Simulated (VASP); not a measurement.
# NbAl2B3 (P6/mmm) in VASP: notebook

Runs on NbAl2B3. Level: PBE. Tasks: relaxation of cell and atoms, single point.

Program: VASP 6.6.1. These are calculated values, not measurements. Logs are shortened: lines on timing, memory, paths and dates and some standing lists are left out, and cuts for length are marked.

**1. The cell of the first run**

Symmetry: P6/mmm, No. 191, hexagonal system. The conventional cell has a = 3.677 Å, b = 3.677 Å, c = 6.103 Å, α = 90.00°, β = 90.00°, γ = 120.00°. Al (site symmetry -6m2) has 3 Al at 2.12 Å and 3 Nb at 2.12 Å within 2.8 Å. Within 2.8 Å of Nb (site symmetry 6/mmm) lie 6 Al at 2.12 Å. Within 2.8 Å of B (site symmetry -6m2) lie 6 B at 2.12 Å. B (site symmetry 6/mmm) has 6 B at 2.12 Å within 2.8 Å.

The cell was generated, and may not be a known phase.

**2. Relaxation of cell and atoms, PBE**

Input file INCAR:

```
PREC = Accurate
ENCUT = 600
EDIFF = 1E-6
ISMEAR = 0
SIGMA = 0.1
LREAL = False
LASPH = True
NELM = 80
ALGO = Normal
ISIF = 3
LWAVE = False
LCHARG = False
GGA = PE
IBRION = 2
NSW = 90
EDIFFG = -0.04
```

Input file KPOINTS:

```
Automatic mesh
0
Gamma
  6 6 4
```

Input file POSCAR:

```
NbAl2B3
1.0
    3.6771083700      0.0000000000      0.0000000000
   -1.8385541900      3.1844692600      0.0000000000
    0.0000000000      0.0000000000      6.1034054700
Al Nb B
2 1 3
Direct
    0.3333333300      0.6666666700      0.5000000000
    0.6666666700      0.3333333300      0.5000000000
    0.0000000000      0.0000000000      0.5000000000
    0.3333333300      0.6666666700      0.0000000000
    0.6666666700      0.3333333300      0.0000000000
    0.0000000000      0.0000000000      0.0000000000
```

Potentials or basis: VASP PAW PBE potentials, release 64 (Al, Nb_sv, B).

Launch:

```sh
$ cat potpaw_PBE.64/Al/POTCAR potpaw_PBE.64/Nb_sv/POTCAR potpaw_PBE.64/B/POTCAR > POTCAR
$ mpirun -np 1 vasp_std > vasp.out
```

OUTCAR:

```text
PREC = Accurate
   ENCUT = 600
   EDIFF = 1E-6
   ISMEAR = 0
   LREAL = False
   LASPH = True
   NELM = 80
   ISIF = 3
   GGA = PE
   IBRION = 2
   NSW = 90
   EDIFFG = -0.04

 ion  position               nearest neighbor table
   1  0.333  0.667  0.500-   2 2.12   2 2.12   3 2.12   3 2.12   3 2.12   2 2.12
   2  0.667  0.333  0.500-   1 2.12   1 2.12   3 2.12   3 2.12   3 2.12   1 2.12
   3  0.000  0.000  0.500-   1 2.12   2 2.12   2 2.12   1 2.12   2 2.12   1 2.12
   4  0.333  0.667  0.000-   5 2.12   5 2.12   6 2.12   6 2.12   6 2.12   5 2.12
   5  0.667  0.333  0.000-   4 2.12   4 2.12   6 2.12   6 2.12   6 2.12   4 2.12
   6  0.000  0.000  0.000-   4 2.12   5 2.12   5 2.12   4 2.12   5 2.12   4 2.12

  LATTYP: Found a hexagonal cell.
 ALAT       =     3.6771083700
 C/A-ratio  =     1.6598383447

  Lattice vectors:

 A1 = (   3.6771083700,   0.0000000000,   0.0000000000)
 A2 = (  -1.8385541900,   3.1844692600,   0.0000000000)
 A3 = (   0.0000000000,   0.0000000000,   6.1034054700)

Analysis of symmetry for initial positions (statically):
=====================================================================
 Subroutine PRICEL returns:
 Original cell was already a primitive cell.

 Routine SETGRP: Setting up the symmetry group for a
 hexagonal supercell.

 Subroutine GETGRP returns: Found 24 space group operations
 (whereof 24 operations were pure point group operations)
 out of a pool of 24 trial point group operations.

The static configuration has the point symmetry D_6h.

Analysis of symmetry for dynamics (positions and initial velocities):
=====================================================================
 Subroutine PRICEL returns:
 Original cell was already a primitive cell.

 Routine SETGRP: Setting up the symmetry group for a
 hexagonal supercell.

 Subroutine GETGRP returns: Found 24 space group operations
 (whereof 24 operations were pure point group operations)
 out of a pool of 24 trial point group operations.

The dynamic configuration has the point symmetry D_6h.

 Subroutine INISYM returns: Found 24 space group operations
 (whereof 24 operations are pure point group operations),
 and found     1 'primitive' translations

----------------------------------------------------------------------------------------

                                     Primitive cell

  volume of cell :      71.4687

  direct lattice vectors                    reciprocal lattice vectors
     3.677108370  0.000000000  0.000000000     0.271952823  0.157012036  0.000000000
    -1.838554190  3.184469260  0.000000000     0.000000000  0.314024071  0.000000000
     0.000000000  0.000000000  6.103405470     0.000000000  0.000000000  0.163842957

  length of vectors
     3.677108370  3.677108372  6.103405470     0.314024071  0.314024071  0.163842957

  position of ions in fractional coordinates (direct lattice)
     0.333333330  0.666666670  0.500000000
     0.666666670  0.333333330  0.500000000
     0.000000000  0.000000000  0.500000000
     0.333333330  0.666666670  0.000000000
     0.666666670  0.333333330  0.000000000
     0.000000000  0.000000000  0.000000000

  ion indices of the primitive-cell ions
   primitive index   ion index
                 1           1
                 2           2
                 3           3
                 4           4
                 5           5
                 6           6

----------------------------------------------------------------------------------------

 KPOINTS: Automatic mesh

Automatic generation of k-mesh.
 Grid dimensions read from file:
 generate k-points for:    6    6    4

 Generating k-lattice:

  Cartesian coordinates                     Fractional coordinates (reciprocal lattice)
     0.045325470  0.026168673  0.000000000     0.166666667  0.000000000  0.000000000
     0.000000000  0.052337345  0.000000000     0.000000000  0.166666667  0.000000000
     0.000000000  0.000000000  0.040960739     0.000000000  0.000000000  0.250000000

  Length of vectors
     0.052337345  0.052337345  0.040960739

  Shift w.r.t. Gamma in fractional coordinates (k-lattice)
     0.000000000  0.000000000  0.000000000

 Subroutine IBZKPT returns following result:
 ===========================================

 Found     21 irreducible k-points:

 Following reciprocal coordinates:
            Coordinates               Weight
  0.000000  0.000000  0.000000      1.000000
  0.166667 -0.000000  0.000000      6.000000
  0.333333 -0.000000  0.000000      6.000000
  0.500000 -0.000000  0.000000      3.000000
  0.166667  0.166667  0.000000      6.000000
  0.333333  0.166667  0.000000     12.000000
[... 13 lines left out ...]
  0.333333  0.166667  0.500000     12.000000
  0.333333  0.333333  0.500000      2.000000
   k-points           NKPTS =     21   k-points in BZ     NKDIM =     21   number of bands    NBANDS=     18
   number of dos      NEDOS =    301   number of ions     NIONS =      6
   total plane-waves  NPLWV =  45000
   dimension x,y,z NGX =    30 NGY =   30 NGZ =   50
   dimension x,y,z NGXF=    60 NGYF=   60 NGZF=  100
   ions per type =               2   1   3
   NGX,Y,Z   is equivalent  to a cutoff of  13.56, 13.56, 13.62 a.u.
   NGXF,Y,Z  is equivalent  to a cutoff of  27.13, 27.13, 27.24 a.u.
 SYSTEM =  unknown system
   PREC   = accura    normal or accurate (medium, high low for compatibility)
   ISTART =      0    job   : 0-new  1-cont  2-samecut
   ICHARG =      2    charge: 1-file 2-atom 10-const
   ISPIN  =      1    spin polarized calculation?
   LNONCOLLINEAR =      F non collinear calculations
   LSORBIT =      F    spin-orbit coupling
   LASPH  =      T    aspherical Exc in radial PAW
   ENCUT  =  600.0 eV  44.10 Ry    6.64 a.u.   7.34  7.34 12.19*2*pi/ulx,y,z
   NELM   =     80;   NELMIN=  2; NELMDL= -5     # of ELM steps
   EDIFF  = 0.1E-05   stopping-criterion for ELM
   LREAL  =      F    real-space projection
   EDIFFG = -.4E-01   stopping-criterion for IOM
   NSW    =     90    number of steps for IOM
   IBRION =      2    ionic relax: 0-MD 1-quasi-New 2-CG
   NFREE  =      1    steps in history (QN), initial steepest desc. (CG)
   ISIF   =      3    stress and relaxation
   ISYM   =      2    0-nonsym 1-usesym 2-fastsym
   POTIM  = 0.5000    time-step for ionic-motion
   TEBEG  =    0.0;   TEEND  =   0.0 temperature during run
   PSTRESS=    0.0 pullay stress
   NELECT =      28.0000    total number of electrons
   NUPDOWN=      -1.0000    fix difference up-down
   EMIN   =  10.00;   EMAX   =-10.00  energy-range for DOS
   EFERMI =   0.00;   METHOD = LEGACY
   ISMEAR =     0;   SIGMA  =   0.10  broadening in eV -4-tet -1-fermi 0-gaus
   EFERMI_NEDOS =   21; number of points for ismear=-14 and -15
   IALGO  =     38    algorithm
   IMIX   =      4    mixing-type and parameters
     AMIX     =   0.40;   BMIX     =  1.00
     AMIX_MAG =   1.60;   BMIX_MAG =  1.00
  volume/ion in A,a.u.               =      11.91        80.38
  Fermi-wavevector in a.u.,A,eV,Ry     =   1.197905  2.263712 19.524029  1.434976
  Thomas-Fermi vector in A             =   2.333807
   LORBIT       =      0    0 simple, 1 ext, 2 COOP (PROOUT), +10 PAW based schemes
   GGA     = PE    functional components
   LHFCALC =     F    Hartree Fock is set to
   AEXX    =    0.0000 exact exchange contribution
   IVDW    =     0    specifies the selected vdW correction
   LEPSILON=     F    determine dielectric tensor
   LRPA    =     F    only Hartree local field effects (RPA)
 conjugate gradient relaxation of ions
 non-spin polarized calculation
 Gauss-broadening in eV      SIGMA  =   0.10
  energy-cutoff  :      600.00
  volume of cell :       71.47
 maximum number of plane-waves:      2419
 NGX is ok and might be reduce to    30

--------------------------------------- Ionic step        1  -------------------------------------------

 number of electron      28.0000000 magnetization

 Free energy of the ion-electron system (eV)
  ---------------------------------------------------
  ext. energy  EPLUGINS =         0.00000000
  ---------------------------------------------------
  free energy    TOTEN  =       -18.77897106 eV

  energy without entropy =      -18.75730256  energy(sigma->0) =      -18.76813681

------------------------ aborting loop because EDIFF is reached ----------------------------------------

  FORCE on cell =-STRESS in cart. coord.  units (eV):
  Direction    XX          YY          ZZ          XY          YZ          ZX
  --------------------------------------------------------------------------------------
  -------------------------------------------------------------------------------------
  Total       43.3644078     43.3644078     -5.4813729     -0.0000001     -0.0000000      0.0000000
  in kB      972.1388271    972.1388265   -122.8808527     -0.0000015     -0.0000000      0.0000000
  external PRESSURE =     607.1322670 kB  Pullay stress =       0.0000000 kB
[... 25 lines left out ...]
  energy  without entropy=      -18.7573025594  energy(sigma->0) =      -18.76813681

--------------------------------------- Ionic step        2  -------------------------------------------

 number of electron      28.0000002 magnetization

 E-fermi :   3.3424     XC(G=0):  -9.2075

 val. band max:        3.3309683937   @ k =   0.3333   0.1667   0.5000
 cond. band min:       3.3497465332   @ k =   0.5000  -0.0000   0.5000
 fundamental gap:      0.0187781395
 Fermi energy:         3.3423848295

 k-point     1 :       0.0000    0.0000    0.0000
  band No.  band energies     occupation
      1     -51.7608      2.00000
      2     -27.9661      2.00000
      3     -27.7162      2.00000
      4     -27.7162      2.00000
      5      -5.1295      2.00000
      6      -2.4820      2.00000
[... 10 lines left out ...]
     17       3.7769      0.00000
     18       5.0917      0.00000
[... 491 lines left out ...]
  FREE ENERGIE OF THE ION-ELECTRON SYSTEM (eV)
  ---------------------------------------------------
  free  energy   TOTEN  =       -25.8974686303 eV

  energy  without entropy=      -25.8823164126  energy(sigma->0) =      -25.88989252

 E-fermi :   4.5897     XC(G=0):  -9.8469

 val. band max:        4.5092749220   @ k =   0.1667  -0.0000   0.5000
 cond. band min:       4.6230594290   @ k =   0.1667  -0.0000   0.0000
 fundamental gap:      0.1137845070
 Fermi energy:         4.5897133570

 k-point     1 :       0.0000    0.0000    0.0000
  band No.  band energies     occupation
      1     -49.9442      2.00000
      2     -26.1355      2.00000
      3     -26.0679      2.00000
      4     -26.0679      2.00000
      5      -4.7566      2.00000
      6      -2.3409      2.00000
[... 10 lines left out ...]
     17       5.1473      0.00000
     18       6.5153      0.00000
[... 403 lines left out ...]
      2     -26.1340      2.00000
      3     -26.0816      2.00000
      4     -26.0816      2.00000
      5      -1.5558      2.00000
      6      -1.5558      2.00000
[... 10 lines left out ...]
     17       6.1857      0.00000
     18       6.2438      0.00000

[... ionic steps 4 to 13 ...]

--------------------------------------- Ionic step       14  -------------------------------------------

 number of electron      27.9999999 magnetization

------------------------ aborting loop because EDIFF is reached ----------------------------------------

  FORCE on cell =-STRESS in cart. coord.  units (eV):
  Direction    XX          YY          ZZ          XY          YZ          ZX
  --------------------------------------------------------------------------------------
  -------------------------------------------------------------------------------------
  Total        0.2447509      0.2447509     -0.3837050     -0.0000000      0.0000000      0.0000000
  in kB        4.4698888      4.4698888     -7.0076083     -0.0000000      0.0000000      0.0000000
  external PRESSURE =       0.6440564 kB  Pullay stress =       0.0000000 kB
[... 65 lines left out ...]
  energy  without entropy=      -29.0032668497  energy(sigma->0) =      -29.01775761

--------------------------------------- Ionic step       16  -------------------------------------------

 number of electron      28.0000000 magnetization

 Free energy of the ion-electron system (eV)
  ---------------------------------------------------
  ext. energy  EPLUGINS =         0.00000000
  ---------------------------------------------------
  free energy    TOTEN  =       -29.03353769 eV

  energy without entropy =      -29.00533804  energy(sigma->0) =      -29.01943786

 E-fermi :   6.1642     XC(G=0): -10.5139

 val. band max:        6.1561480579   @ k =   0.3333   0.3333   0.2500
 cond. band min:       6.1777103539   @ k =   0.5000  -0.0000   0.5000
 fundamental gap:      0.0215622960
 Fermi energy:         6.1642159160

 k-point     1 :       0.0000    0.0000    0.0000
  band No.  band energies     occupation
      1     -48.4930      2.00000
      2     -24.7072      2.00000
      3     -24.6004      2.00000
      4     -24.6004      2.00000
      5      -4.1779      2.00000
      6       0.5554      2.00000
[... 10 lines left out ...]
     17       7.1749      0.00000
     18       7.1749      0.00000
[... 451 lines left out ...]
  FREE ENERGIE OF THE ION-ELECTRON SYSTEM (eV)
  ---------------------------------------------------
  free  energy   TOTEN  =       -29.0335376882 eV

  energy  without entropy=      -29.0053380402  energy(sigma->0) =      -29.01943786

 reached required accuracy - stopping structural energy minimisation
```

It took 18 min on 1 thread of Intel Xeon 8259CL, shared host; peak memory 0.24 GiB.

Results:

```yaml
Free_energy: -29.0335 eV
Relaxed_volume: 14.65 Å³/atom
Relaxed_cell: a = 4.808 Å, b = 4.808 Å, c = 4.390 Å, α = 90.00°, β = 90.00°, γ = 120.00°
Space_group_after_relaxing_to_0.1_Å: P6/mmm (No. 191)
Pressure_after_relaxing: 0.1 GPa
Band_gap_on_the_k_mesh: zero (bands 14 and 15 overlap by 1.13 eV)
```

Final structure:
```
CELL_PARAMETERS angstrom
4.80828 0.00000 0.00000
-2.40414 4.16409 0.00000
0.00000 0.00000 4.38991
ATOMIC_POSITIONS crystal
Al 0.33333 0.66667 0.50000
Al 0.66667 0.33333 0.50000
Nb 0.00000 0.00000 0.50000
B 0.33333 0.66667 0.00000
B 0.66667 0.33333 0.00000
B 0.00000 0.00000 0.00000
```

Caveat: the volume moved by over 15 % at a fixed basis, so the end points are rough.

**3. Single point, PBE**

This run uses another cell than the first one, of 14.58 Å³/atom.

Input file INCAR:

```
PREC = Accurate
ENCUT = 520
EDIFF = 1E-6
ISMEAR = 0
SIGMA = 0.1
LREAL = False
LASPH = True
NELM = 80
ALGO = Normal
ISIF = 2
LWAVE = False
LCHARG = False
GGA = PE
NBANDS = 23
```

Input file KPOINTS:

```
regular mesh
0
Gamma
  12 12 8
```

Input file POSCAR:

```
NbAl2B3
1.0
    4.7811950477      0.0000000000      0.0000000000
   -2.3905975239      4.1406363718      0.0000000000
    0.0000000000      0.0000000000      4.4184636515
Al Nb B
2 1 3
Direct
    0.3333333333      0.6666666667      0.5000000000
    0.6666666667      0.3333333333      0.5000000000
    0.0000000000      0.0000000000      0.5000000000
    0.3333333333      0.6666666667      0.0000000000
    0.6666666667      0.3333333333      0.0000000000
    0.0000000000      0.0000000000      0.0000000000
```

Potentials or basis: VASP PAW PBE potentials, release 64 (Al, Nb_sv, B).

Launch:

```sh
$ cat potpaw_PBE.64/Al/POTCAR potpaw_PBE.64/Nb_sv/POTCAR potpaw_PBE.64/B/POTCAR > POTCAR
$ mpirun -np 1 vasp_std > vasp.out
```

Wall time 5.2 min (1 thread of Intel Xeon 8259CL, shared host); peak memory 0.33 GiB.

It converged, with:

* Free energy: -29.0086 eV
* Pressure: -0.1 GPa
* Band gap on the k mesh: zero (bands 14 and 15 overlap by 1.12 eV)

Levels at points of the mesh, in eV from the Fermi level:
```
           k point  band 11  band 12  band 13  band 14  band 15  band 16  band 17  band 18
(0.00, 0.00, 0.00)    -2.40    -1.28    -1.28    -0.15     0.44     0.44     1.05     1.05
(0.50, 0.00, 0.00)    -1.67    -1.38    -0.71    -0.44     0.17     1.30     1.66     1.83
(0.00, 0.00, 0.50)    -2.45    -2.31    -2.31    -1.94    -0.99    -0.99     2.02     2.64
(0.50, 0.00, 0.50)    -2.84    -1.27    -0.94    -0.21     0.16     1.47     1.65     2.22
```

(Part 1 of 2 ends here.)

The gap in the log of VASP goes by the Fermi energy; the results here count the filled bands.